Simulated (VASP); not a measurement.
# Sb3As4 (an interface model) in VASP: single point with PBE+D3(BJ)

Aim: the single point of Sb3As4 (an interface model) with PBE+D3(BJ).

Everything below comes from runs of VASP 6.6.1. Logs are shortened: lines on timing, memory, paths and dates and some standing lists are left out, and cuts for length are marked.

### 1 The cell of the first run

The cell holds layers of an interface, 14 atoms: a = 7.047 Å, b = 7.047 Å, c = 21.250 Å, α = 90.00°, β = 90.00°, γ = 120.00°.

### 2 Single point, PBE+D3(BJ)

INCAR reads:

```
PREC = Accurate
ENCUT = 400
EDIFF = 1E-6
ISMEAR = 0
SIGMA = 0.04
LREAL = F
LASPH = T
NELM = 120
ALGO = Normal
ISIF = 2
LWAVE = F
LCHARG = F
LDIPOL = T
IDIPOL = 3
DIPOL = 0.5 0.5 0.481
GGA = PE
IVDW = 12
NBANDS = 48
GGA_COMPAT = F
NELMDL = -8
```

KPOINTS reads:

```
regular mesh
0
Gamma
  6 6 1
```

POSCAR reads:

```
Sb3As4
1.0
    7.0468496357      0.0000000000      0.0000000000
   -3.5234248178      6.1027508012      0.0000000000
    0.0000000000      0.0000000000     21.2500000000
As Sb
8 6
Direct
    0.1666666667      0.3333333333      0.3506509414
    0.1877333599      0.8393433509      0.3507308566
    0.6766488995      0.3301396746      0.3505844269
    0.6725783869      0.8172390544      0.3506304360
    0.3420877191      0.1743942342      0.4164351353
    0.3424280925      0.6636074776      0.4184998860
    0.8321034016      0.1512233778      0.4165569877
    0.8537966726      0.6642442910      0.4167152325
    0.6666670000      0.6666670000      0.5718333233
    0.3333218790      0.9942374413      0.5723267223
    1.0042665243      0.3370373870      0.5722169021
    0.3357240273      0.3309130143      0.6492525826
    0.9978557612      0.6653335308      0.6504327709
    0.6706012883      1.0017031421      0.6496043846
```

Potentials or basis: VASP PAW PBE potentials, release 64 (As, Sb).

On the command line:

```console
cat potpaw_PBE.64/As/POTCAR potpaw_PBE.64/Sb/POTCAR > POTCAR
mpirun -np 1 vasp_std > vasp.out
```

OUTCAR:

```text
PREC = Accurate
   ENCUT = 400
   EDIFF = 1E-6
   ISMEAR = 0
   LREAL = F
   LASPH = T
   NELM = 120
   ISIF = 2
   GGA = PE
   IVDW = 12
   NELMDL = -8
 IVDW          = 12

 ion  position               nearest neighbor table
   1  0.167  0.333  0.351-   5 2.47   7 2.48   6 2.48
   2  0.188  0.839  0.351-   8 2.47   5 2.48   6 2.48
   3  0.677  0.330  0.351-   5 2.48   7 2.48   8 2.48
   4  0.673  0.817  0.351-   7 2.47   8 2.48   6 2.48
   5  0.342  0.174  0.416-   1 2.47   3 2.48   2 2.48
   6  0.342  0.664  0.418-   2 2.48   4 2.48   1 2.48
   7  0.832  0.151  0.417-   4 2.47   3 2.48   1 2.48
   8  0.854  0.664  0.417-   2 2.47   3 2.48   4 2.48
   9  0.667  0.667  0.572-  12 2.87  14 2.87  13 2.87
  10  0.333  0.994  0.572-  14 2.87  13 2.87  12 2.87
  11  0.004  0.337  0.572-  13 2.87  12 2.87  14 2.87
  12  0.336  0.331  0.649-   9 2.87  11 2.87  10 2.87
  13  0.998  0.665  0.650-  11 2.87  10 2.87   9 2.87
  14  0.671  0.002  0.650-  10 2.87   9 2.87  11 2.87

  LATTYP: Found a hexagonal cell.
 ALAT       =     7.0468496357
 C/A-ratio  =     3.0155319183

  Lattice vectors:

 A1 = (   7.0468496357,   0.0000000000,   0.0000000000)
 A2 = (  -3.5234248178,   6.1027508012,   0.0000000000)
 A3 = (   0.0000000000,   0.0000000000,  21.2500000000)

Analysis of symmetry for initial positions (statically):
=====================================================================
 Subroutine PRICEL returns:
 Original cell was already a primitive cell.

 Routine SETGRP: Setting up the symmetry group for a
 hexagonal supercell.

 Subroutine GETGRP returns: Found  1 space group operations
 (whereof  1 operations were pure point group operations)
 out of a pool of 24 trial point group operations.

The static configuration has the point symmetry C_1 .

Analysis of symmetry for dynamics (positions and initial velocities):
=====================================================================
 Subroutine PRICEL returns:
 Original cell was already a primitive cell.

 Routine SETGRP: Setting up the symmetry group for a
 hexagonal supercell.

 Subroutine GETGRP returns: Found  1 space group operations
 (whereof  1 operations were pure point group operations)
 out of a pool of 24 trial point group operations.

The dynamic configuration has the point symmetry C_1 .

 Subroutine INISYM returns: Found  1 space group operations
 (whereof  1 operations are pure point group operations),
 and found     1 'primitive' translations

----------------------------------------------------------------------------------------

                                     Primitive cell

  volume of cell :     913.8598

  direct lattice vectors                    reciprocal lattice vectors
     7.046849636  0.000000000  0.000000000     0.141907384  0.081930267  0.000000000
    -3.523424818  6.102750801  0.000000000     0.000000000  0.163860533  0.000000000
     0.000000000  0.000000000 21.250000000     0.000000000  0.000000000  0.047058824

  length of vectors
     7.046849636  7.046849636 21.250000000     0.163860533  0.163860533  0.047058824

  position of ions in fractional coordinates (direct lattice)
     0.166666667  0.333333333  0.350650941
     0.187733360  0.839343351  0.350730857
     0.676648900  0.330139675  0.350584427
     0.672578387  0.817239054  0.350630436
     0.342087719  0.174394234  0.416435135
     0.342428093  0.663607478  0.418499886
     0.832103402  0.151223378  0.416556988
     0.853796673  0.664244291  0.416715233
     0.666667000  0.666667000  0.571833323
     0.333321879  0.994237441  0.572326722
     0.004266524  0.337037387  0.572216902
     0.335724027  0.330913014  0.649252583
     0.997855761  0.665333531  0.650432771
     0.670601288  0.001703142  0.649604385

  ion indices of the primitive-cell ions
   primitive index   ion index
                 1           1
                 2           2
                 3           3
                 4           4
                 5           5
                 6           6
                 7           7
                 8           8
                 9           9
                10          10
                11          11
                12          12
                13          13
                14          14

----------------------------------------------------------------------------------------

 KPOINTS: regular mesh

Automatic generation of k-mesh.
 Grid dimensions read from file:
 generate k-points for:    6    6    1

 Generating k-lattice:

  Cartesian coordinates                     Fractional coordinates (reciprocal lattice)
     0.023651231  0.013655044  0.000000000     0.166666667  0.000000000  0.000000000
     0.000000000  0.027310089  0.000000000     0.000000000  0.166666667  0.000000000
     0.000000000  0.000000000  0.047058824     0.000000000  0.000000000  1.000000000

  Length of vectors
     0.027310089  0.027310089  0.047058824

  Shift w.r.t. Gamma in fractional coordinates (k-lattice)
     0.000000000  0.000000000  0.000000000

 Subroutine IBZKPT returns following result:
 ===========================================

 Found     20 irreducible k-points:

 Following reciprocal coordinates:
            Coordinates               Weight
  0.000000  0.000000  0.000000      1.000000
  0.166667  0.000000  0.000000      2.000000
  0.000000  0.166667  0.000000      2.000000
 -0.166667  0.166667  0.000000      2.000000
  0.333333  0.000000  0.000000      2.000000
  0.000000  0.333333  0.000000      2.000000
[... 12 lines left out ...]
  0.500000 -0.166667  0.000000      2.000000
  0.333333  0.333333  0.000000      2.000000
   k-points           NKPTS =     20   k-points in BZ     NKDIM =     20   number of bands    NBANDS=     48
   number of dos      NEDOS =    301   number of ions     NIONS =     14
   total plane-waves  NPLWV = 322560
   dimension x,y,z NGX =    48 NGY =   48 NGZ =  140
   dimension x,y,z NGXF=    96 NGYF=   96 NGZF=  280
   ions per type =               8   6
   NGX,Y,Z   is equivalent  to a cutoff of  11.32, 11.32, 10.95 a.u.
   NGXF,Y,Z  is equivalent  to a cutoff of  22.65, 22.65, 21.91 a.u.
 SYSTEM =  unknown system
   PREC   = accura    normal or accurate (medium, high low for compatibility)
   ISTART =      0    job   : 0-new  1-cont  2-samecut
   ICHARG =      2    charge: 1-file 2-atom 10-const
   ISPIN  =      1    spin polarized calculation?
   LNONCOLLINEAR =      F non collinear calculations
   LSORBIT =      F    spin-orbit coupling
   LASPH  =      T    aspherical Exc in radial PAW
   ENCUT  =  400.0 eV  29.40 Ry    5.42 a.u.  11.49 11.49 34.65*2*pi/ulx,y,z
   NELM   =    120;   NELMIN=  2; NELMDL= -8     # of ELM steps
   EDIFF  = 0.1E-05   stopping-criterion for ELM
   LREAL  =      F    real-space projection
   EDIFFG = 0.1E-04   stopping-criterion for IOM
   NSW    =      0    number of steps for IOM
   IBRION =     -1    ionic relax: 0-MD 1-quasi-New 2-CG
   NFREE  =      0    steps in history (QN), initial steepest desc. (CG)
   ISIF   =      2    stress and relaxation
   ISYM   =      2    0-nonsym 1-usesym 2-fastsym
   POTIM  = 0.5000    time-step for ionic-motion
   TEBEG  =    0.0;   TEEND  =   0.0 temperature during run
   PSTRESS=    0.0 pullay stress
   NELECT =      70.0000    total number of electrons
   NUPDOWN=      -1.0000    fix difference up-down
   EMIN   =  10.00;   EMAX   =-10.00  energy-range for DOS
   EFERMI =   0.00;   METHOD = LEGACY
   ISMEAR =     0;   SIGMA  =   0.04  broadening in eV -4-tet -1-fermi 0-gaus
   EFERMI_NEDOS =   21; number of points for ismear=-14 and -15
   IALGO  =     38    algorithm
   IMIX   =      4    mixing-type and parameters
     AMIX     =   0.40;   BMIX     =  1.00
     AMIX_MAG =   1.60;   BMIX_MAG =  1.00
  volume/ion in A,a.u.               =      65.28       440.50
  Fermi-wavevector in a.u.,A,eV,Ry     =   0.695261  1.313852  6.576885  0.483387
  Thomas-Fermi vector in A             =   1.777983
   LORBIT       =      0    0 simple, 1 ext, 2 COOP (PROOUT), +10 PAW based schemes
   GGA     = PE    functional components
   LHFCALC =     F    Hartree Fock is set to
   AEXX    =    0.0000 exact exchange contribution
   IVDW    =    12    specifies the selected vdW correction
   LEPSILON=     F    determine dielectric tensor
   LRPA    =     F    only Hartree local field effects (RPA)
 non-spin polarized calculation
 Gauss-broadening in eV      SIGMA  =   0.04
  energy-cutoff  :      400.00
  volume of cell :      913.86
 maximum number of plane-waves:     16640
 NGX is ok and might be reduce to    48
   NGX = 23   NGY = 23   NGZ = 69

 number of electron      70.0000001 magnetization

 dipolmoment           0.000000      0.000000     -0.006759 electrons x Angstroem

 Free energy of the ion-electron system (eV)
  ---------------------------------------------------
  ext. energy  EPLUGINS =         0.00000000
  ---------------------------------------------------
  free energy    TOTEN  =       -61.35656647 eV

  energy without entropy =      -61.35656647  energy(sigma->0) =      -61.35656647

 E-fermi :  -0.4512     XC(G=0):  -4.5447

 val. band max:       -0.6400143194   @ k =   0.1667   0.0000   0.0000
 cond. band min:       0.3551346553   @ k =   0.3333   0.0000   0.0000
 fundamental gap:      0.9951489747
 Fermi energy:        -0.4512112632

 k-point     1 :       0.0000    0.0000    0.0000
  band No.  band energies     occupation
      1     -15.0150      2.00000
      2     -12.3934      2.00000
      3     -12.3883      2.00000
      4     -12.3879      2.00000
      5     -12.1698      2.00000
      6     -10.4238      2.00000
[... 39 lines left out ...]
     46       2.1103      0.00000
     47       2.1162      0.00000
[... 908 lines left out ...]
      6     -11.0193      2.00000
[... 39 lines left out ...]
     46       2.4055      0.00000
     47       2.4369      0.00000
 [bands above 47 left out]

------------------------ aborting loop because EDIFF is reached ----------------------------------------

 vacuum level on the upper side and lower side of the slab       (xc-potential included)        -0.125        -0.078

 Edisp (eV)   -4.10015

 E8    (eV) :    -1.8740

  FORCE on cell =-STRESS in cart. coord.  units (eV):
  Direction    XX          YY          ZZ          XY          YZ          ZX
  --------------------------------------------------------------------------------------
  -------------------------------------------------------------------------------------
  Total       3.48533     3.49815     0.80114    -0.00072     0.00673    -0.02745
  in kB       6.11048     6.13296     1.40456    -0.00126     0.01180    -0.04812
  external pressure =        4.55 kB  Pullay stress =        0.00 kB

 VOLUME and BASIS-vectors are now :
 -----------------------------------------------------------------------------
  energy-cutoff  :      400.00
  volume of cell :      913.86
      direct lattice vectors                 reciprocal lattice vectors
     7.046849636  0.000000000  0.000000000     0.141907384  0.081930267  0.000000000
    -3.523424818  6.102750801  0.000000000     0.000000000  0.163860533  0.000000000
     0.000000000  0.000000000 21.250000000     0.000000000  0.000000000  0.047058824

 POSITION                                       TOTAL-FORCE (eV/Angst)
 -----------------------------------------------------------------------------------
      0.00000      2.03425      7.45133         0.001255      0.001794     -0.092446
     -1.63443      5.12230      7.45303         0.003620      0.000826     -0.091451
      3.60502      2.01476      7.44992         0.000517      0.000298     -0.092714
      1.86008      4.98741      7.45090        -0.000005     -0.004961     -0.094786
      1.79618      1.06428      8.84925        -0.001573      0.000349      0.097618
      0.07487      4.04983      8.89312        -0.000693     -0.000292      0.094247
      5.33088      0.92288      8.85184         0.000899     -0.000634      0.096749
      3.67616      4.05372      8.85520         0.001991      0.001544      0.095910
      2.34895      4.06850     12.15146        -0.005609      0.001997     -0.085873
     -1.15425      6.06758     12.16194        -0.000695     -0.000921     -0.088561
     -1.15746      2.05686     12.15961         0.000066      0.000486     -0.088361
      1.19985      2.01948     13.79662         0.000713     -0.002899      0.082006
      4.68749      4.06036     13.82170        -0.001647     -0.000501      0.086513
      4.71963      0.01039     13.80409         0.001161      0.002915      0.081150
 -----------------------------------------------------------------------------------
    total drift:                               -0.000145      0.000653      0.000181

  FREE ENERGIE OF THE ION-ELECTRON SYSTEM (eV)
  ---------------------------------------------------
  free  energy   TOTEN  =       -65.4567178442 eV

  energy  without entropy=      -65.4567178442  energy(sigma->0) =      -65.45671784

 vacuum level on the upper side and lower side of the slab         3.985         4.050
```

It took 32 min on 1 thread of Intel Xeon 8259CL, shared host; peak memory 0.91 GiB.

Results:

| Item | Value |
| --- | --- |
| Free energy | -65.4567 eV |
| Largest force | 0.098 eV/Å |
| Band gap on the k mesh | 1.00 eV (least direct gap 1.04 eV) |
| Dispersion energy per atom | -0.293 eV |

Forces in eV/Å, atoms in the order of the input:
```
As   0.001  0.002 -0.092
As   0.004  0.001 -0.091
As   0.001  0.000 -0.093
As   0.000 -0.005 -0.095
As  -0.002  0.000  0.098
As  -0.001  0.000  0.094
As   0.001 -0.001  0.097
As   0.002  0.002  0.096
Sb  -0.006  0.002 -0.086
Sb  -0.001 -0.001 -0.089
Sb   0.000  0.000 -0.088
Sb   0.001 -0.003  0.082
Sb  -0.002 -0.001  0.087
Sb   0.001  0.003  0.081
```

Caveat: spin-orbit coupling is left out, which moves the levels of the heavy elements.
